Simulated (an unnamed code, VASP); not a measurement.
# Ti in VASP and in the unnamed code

```
Ti
1.0
     0.00000    2.16428    2.00347
     2.16428    0.00000    2.00347
     2.16428    2.16428    0.00000
Ti
1
Direct
  0.00000 0.00000 0.00000
```

Alike in both runs: task single point; functional PBE; k mesh 20 × 20 × 20; occupations gaussian, width 0.15 eV; no spin polarisation.

|  | VASP | unnamed code |
| --- | --- | --- |
| version | VASP 6.6.1 | unnamed code |
| potentials or method | VASP PAW PBE potentials, release 64 (Ti_sv) | scalar-relativistic, plane waves, PAW |
| plane-wave cutoff (eV) | 520 | 520 |
| valence electrons in the cell | 12 | 12 |

```tsv
	VASP	unnamed code	unnamed code less VASP
gap on the k mesh at the Fermi level (eV)	none	none	-
pressure (GPa)	-7.5	-7.2	+0.30
traceless stress, the component that is largest in VASP (GPa)	1.53	1.54	+0.004
```

A gap of «none» marks a metal or a gap that the smearing closes. The functional is the same, so the differences come from potentials, cutoffs and numerics.

Cost of the runs:

- unnamed code: 17 s of wall time on 1 thread of an Arm Neoverse N1, started by `dft run input.yaml --threads 1 --pin off --max-ram 2048MiB --backend cpu --events-out ev --progress --plain --runs-dir out`.

Each time is that of a single run on a shared host, so it is rough. A time includes anything else that the run computed. The unnamed code was a development build. These times show the scale of the cost.
